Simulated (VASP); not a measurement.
# Ru (Pm-3m) in VASP: notebook, part 3 of 3

VASP 6.6.1.

### Step 6. Electric field gradients, PBE (volume scaled by 0.975)

INCAR

```
ALGO = Normal ; EDIFF = 1E-8
ENCUT = 400 ; GGA = PE
GGA_COMPAT = False ; ISIF = 2
ISMEAR = -1 ; LASPH = True
LCHARG = False ; LEFG = True
LREAL = False ; LWAVE = False
NBANDS = 13 ; NELM = 120
PREC = Accurate ; SIGMA = 0.08
```

KPOINTS

```
k-points
0
Gamma
  13 13 13
```

POSCAR

```
Ru
1.0
    2.4904377187      0.0000000000      0.0000000000
    0.0000000000      2.4904377187      0.0000000000
    0.0000000000      0.0000000000      2.4904377187
Ru
1
Direct
    0.0000000000      0.0000000000      0.0000000000
```

Potentials or basis: VASP PAW PBE potentials, release 64 (Ru_pv).

Run with:

```bash
$ cat potpaw_PBE.64/Ru_pv/POTCAR > POTCAR
$ mpirun -np 1 vasp_std > vasp.out
```

OUTCAR:

```text
EDIFF = 1E-8
   ENCUT = 400
   GGA = PE
   ISIF = 2
   ISMEAR = -1
   LASPH = True
   LREAL = False
   NELM = 120
   PREC = Accurate

 ion  position               nearest neighbor table
   1  0.000  0.000  0.000-

  LATTYP: Found a simple cubic cell.
 ALAT       =     2.4904377187

  Lattice vectors:

 A1 = (   2.4904377187,   0.0000000000,   0.0000000000)
 A2 = (   0.0000000000,   2.4904377187,   0.0000000000)
 A3 = (   0.0000000000,   0.0000000000,   2.4904377187)

Analysis of symmetry for initial positions (statically):
=====================================================================
 Subroutine PRICEL returns:
 Original cell was already a primitive cell.

 Routine SETGRP: Setting up the symmetry group for a
 simple cubic supercell.

 Subroutine GETGRP returns: Found 48 space group operations
 (whereof 48 operations were pure point group operations)
 out of a pool of 48 trial point group operations.

The static configuration has the point symmetry O_h .

Analysis of symmetry for dynamics (positions and initial velocities):
=====================================================================
 Subroutine PRICEL returns:
 Original cell was already a primitive cell.

 Routine SETGRP: Setting up the symmetry group for a
 simple cubic supercell.

 Subroutine GETGRP returns: Found 48 space group operations
 (whereof 48 operations were pure point group operations)
 out of a pool of 48 trial point group operations.

The dynamic configuration has the point symmetry O_h .

 Subroutine INISYM returns: Found 48 space group operations
 (whereof 48 operations are pure point group operations),
 and found     1 'primitive' translations

----------------------------------------------------------------------------------------

                                     Primitive cell

  volume of cell :      15.4464

  direct lattice vectors                    reciprocal lattice vectors
     2.490437719  0.000000000  0.000000000     0.401535839  0.000000000  0.000000000
     0.000000000  2.490437719  0.000000000     0.000000000  0.401535839  0.000000000
     0.000000000  0.000000000  2.490437719     0.000000000  0.000000000  0.401535839

  length of vectors
     2.490437719  2.490437719  2.490437719     0.401535839  0.401535839  0.401535839

  position of ions in fractional coordinates (direct lattice)
     0.000000000  0.000000000  0.000000000

  ion indices of the primitive-cell ions
   primitive index   ion index
                 1           1

----------------------------------------------------------------------------------------

 KPOINTS: k-points

Automatic generation of k-mesh.
 Grid dimensions read from file:
 generate k-points for:   13   13   13

 Generating k-lattice:

[... 68 lines left out ...]
   ISYM   =      2    0-nonsym 1-usesym 2-fastsym
   POTIM  = 0.5000    time-step for ionic-motion
   TEBEG  =    0.0;   TEEND  =   0.0 temperature during run
   PSTRESS=    0.0 pullay stress
   NELECT =      14.0000    total number of electrons
   NUPDOWN=      -1.0000    fix difference up-down
   EMIN   =  10.00;   EMAX   =-10.00  energy-range for DOS
   EFERMI =   0.00;   METHOD = LEGACY
   ISMEAR =    -1;   SIGMA  =   0.08  broadening in eV -4-tet -1-fermi 0-gaus
   EFERMI_NEDOS =   21; number of points for ismear=-14 and -15
   IALGO  =     38    algorithm
   IMIX   =      4    mixing-type and parameters
     AMIX     =   0.40;   BMIX     =  1.00
     AMIX_MAG =   1.60;   BMIX_MAG =  1.00
  volume/ion in A,a.u.               =      15.45       104.24
  Fermi-wavevector in a.u.,A,eV,Ry     =   1.584316  2.993923 34.151404  2.510057
  Thomas-Fermi vector in A             =   2.683952
   LORBIT       =      0    0 simple, 1 ext, 2 COOP (PROOUT), +10 PAW based schemes
   GGA     = PE    functional components
   LHFCALC =     F    Hartree Fock is set to
   AEXX    =    0.0000 exact exchange contribution
   IVDW    =     0    specifies the selected vdW correction
   LEPSILON=     F    determine dielectric tensor
   LRPA    =     F    only Hartree local field effects (RPA)
 non-spin polarized calculation
  energy-cutoff  :      400.00
  volume of cell :       15.45
 maximum number of plane-waves:       290
   NGX =  9   NGY =  9   NGZ =  9

 number of electron      14.0000017 magnetization

 Free energy of the ion-electron system (eV)
  ---------------------------------------------------
  ext. energy  EPLUGINS =         0.00000000
  ---------------------------------------------------
  free energy    TOTEN  =        -8.10504932 eV

  energy without entropy =       -8.07720884  energy(sigma->0) =       -8.09112908

 E-fermi :  10.8962     XC(G=0): -13.1690

 val. band max:       10.8960805637   @ k =   0.3846   0.0769   0.0000
 cond. band min:      10.9311070673   @ k =   0.3846   0.2308   0.1538
 fundamental gap:      0.0350265036
 Fermi energy:        10.8961897747

 k-point     1 :       0.0000    0.0000    0.0000
  band No.  band energies     occupation
      1     -31.5189      2.00000
      2     -31.5189      2.00000
      3     -31.5189      2.00000
      4       3.6260      2.00000
      5       5.3967      2.00000
      6       5.3967      2.00000
      7      12.5729      0.00000
      8      12.5729      0.00000
      9      12.5729      0.00000
     10      21.8195      0.00000
     11      27.7301      0.00000
     12      27.7301      0.00000
     13      27.7301      0.00000
[... 354 lines left out ...]
  band No.  band energies     occupation
      1     -32.4166      2.00000
      2     -32.1791      2.00000
      3     -31.3654      2.00000
      4       5.8692      2.00000
      5       6.7438      2.00000
      6      10.4592      1.99154
      7      10.4815      1.98885
      8      11.0398      0.28483
      9      13.1235      0.00000
     10      19.9397      0.00000
     11      21.8177      0.00000
     12      25.4761      0.00000
     13      29.2701      0.00000

 [... further k-points ...]

------------------------ aborting loop because EDIFF is reached ----------------------------------------

  FORCE on cell =-STRESS in cart. coord.  units (eV):
  Direction    XX          YY          ZZ          XY          YZ          ZX
  --------------------------------------------------------------------------------------
  -------------------------------------------------------------------------------------
  Total        0.5034246      0.5034246      0.5034246      0.0000000     -0.0000000      0.0000000
  in kB       52.2177270     52.2177270     52.2177270      0.0000000     -0.0000000      0.0000000
  external PRESSURE =      52.2177270 kB  Pullay stress =       0.0000000 kB

 VOLUME and BASIS-vectors are now :
 -----------------------------------------------------------------------------
  energy-cutoff  :      400.00
  volume of cell :       15.45
      direct lattice vectors                 reciprocal lattice vectors
     2.490437719  0.000000000  0.000000000     0.401535839  0.000000000  0.000000000
     0.000000000  2.490437719  0.000000000     0.000000000  0.401535839  0.000000000
     0.000000000  0.000000000  2.490437719     0.000000000  0.000000000  0.401535839

 POSITION                                       TOTAL-FORCE (eV/Angst)
 -----------------------------------------------------------------------------------
      0.00000      0.00000      0.00000         0.000000      0.000000      0.000000
 -----------------------------------------------------------------------------------
    total drift:                               -0.000000     -0.000000      0.000000

  FREE ENERGIE OF THE ION-ELECTRON SYSTEM (eV)
  ---------------------------------------------------
  free  energy   TOTEN  =        -8.1050493232 eV

  energy  without entropy=       -8.0772088418  energy(sigma->0) =       -8.09112908

 Electric field gradients (V/A^2)
---------------------------------------------------------------------
 ion       V_xx      V_yy      V_zz      V_xy      V_xz      V_yz
---------------------------------------------------------------------
   1       0.000     0.000     0.000     0.000    -0.000     0.000
---------------------------------------------------------------------

 Electric field gradients after diagonalization (V/A^2)
 (convention: |V_zz| > |V_xx| > |V_yy|)
----------------------------------------------------------------------
 ion       V_xx      V_yy      V_zz     asymmetry (V_yy - V_xx)/ V_zz
----------------------------------------------------------------------
   1       0.000     0.000     0.000      -0.076
----------------------------------------------------------------------

           NMR quadrupolar parameters

 Cq : quadrupolar parameter    Cq=e*Q*V_zz/h
 eta: asymmetry parameters     (V_yy - V_xx)/ V_zz
 Q  : nuclear electric quadrupole moment in mb (millibarn)
----------------------------------------------------------------------
 ion       Cq(MHz)       eta       Q (mb)
----------------------------------------------------------------------
   1       0.000      -0.076       1.000
----------------------------------------------------------------------
```

OSZICAR:

```text
N       E                     dE             d eps       ncg     rms          rms(c)
DAV:   1     0.906386232118E+02    0.90639E+02   -0.73413E+03  2242   0.922E+02
DAV:   2    -0.747400999505E+01   -0.98113E+02   -0.94192E+02  2384   0.284E+02
DAV:   3    -0.848041094377E+01   -0.10064E+01   -0.10038E+01  2499   0.324E+01
DAV:   4    -0.848363836248E+01   -0.32274E-02   -0.32274E-02  2354   0.198E+00
DAV:   5    -0.848366043995E+01   -0.22077E-04   -0.22078E-04  2514   0.148E-01    0.105E+01
DAV:   6    -0.812507858973E+01    0.35858E+00   -0.67658E-01  2224   0.997E+00    0.356E+00
DAV:   7    -0.810688824309E+01    0.18190E-01   -0.34396E-02  2374   0.207E+00    0.128E+00
DAV:   8    -0.810525186993E+01    0.16364E-02   -0.38879E-03  2249   0.776E-01    0.197E-01
DAV:   9    -0.810505423273E+01    0.19764E-03   -0.12645E-04  2359   0.147E-01    0.164E-02
DAV:  10    -0.810504919848E+01    0.50343E-05   -0.41416E-06  2409   0.240E-02    0.181E-03
DAV:  11    -0.810504935087E+01   -0.15239E-06   -0.19533E-07  2424   0.567E-03    0.429E-04
DAV:  12    -0.810504929401E+01    0.56859E-07   -0.63789E-09  1532   0.958E-04    0.699E-05
DAV:  13    -0.810504932210E+01   -0.28091E-07   -0.31277E-10  1147   0.218E-04    0.559E-05
DAV:  14    -0.810504932322E+01   -0.11173E-08   -0.38374E-11  1147   0.836E-05
   1 F= -.81050493E+01 E0= -.80911291E+01  d E =-.278405E-01
```

stdout:

```text
POSCAR found type information on POSCAR Ru
 POSCAR found :  1 types and       1 ions
 scaLAPACK will be used
 LDA part: xc-table for (Slater+PW92), standard interpolation
 POSCAR, INCAR and KPOINTS ok, starting setup
 FFT: planning ... GRIDC
 FFT: planning ... GRID_SOFT
 FFT: planning ... GRID
 WAVECAR not read
 entering main loop
ion   1
```

It took 3 s on 1 thread of Intel Xeon 6975P-C (Granite Rapids), shared host; peak memory 0.11 GiB.

What came out:

```
Free energy            : -8.1050 eV
Pressure               : 5.2 GPa
Band gap on the k mesh : zero (band 7 reaches 14.45 eV, above the bottom of band 8 at 9.92 eV)
```

Levels at points of the mesh, in eV from the Fermi level:
```
           k point  band 5  band 6  band 7  band 8  band 9  band 10
(0.00, 0.00, 0.00)   -5.50   -5.50    1.68    1.68    1.68    10.92
```

Caveat: without QUAD_EFG the Cq values of the log hold for a quadrupole moment of 1 mb, not for the nuclei.

### Step 7. Summary

```csv
task,cell,cutoff (eV),k mesh for the DOS,occupations for the DOS,gap on the mesh (eV),pressure (GPa)
density of states,"a = 2.512 Å, 1 atom",520,20 × 20 × 20,tetrahedron,-,-
electric field gradients,"a = 2.469 Å, 1 atom",400,-,-,none,12.1
electric field gradients,"a = 2.512 Å, 1 atom",400,-,-,none,-0.7
electric field gradients,"a = 2.490 Å, 1 atom",400,-,-,none,5.2
```

Alike in all rows: level PBE; potentials or basis VASP PAW PBE potentials, release 64 (Ru_pv); no spin polarisation; k mesh 13 × 13 × 13; smearing fermi-dirac 0.08 eV.

Caveats: tetrahedron occupations give inexact forces and stress in metals (some runs).

Total energies depend on the potentials used, so only differences within one code and one set of settings carry meaning.
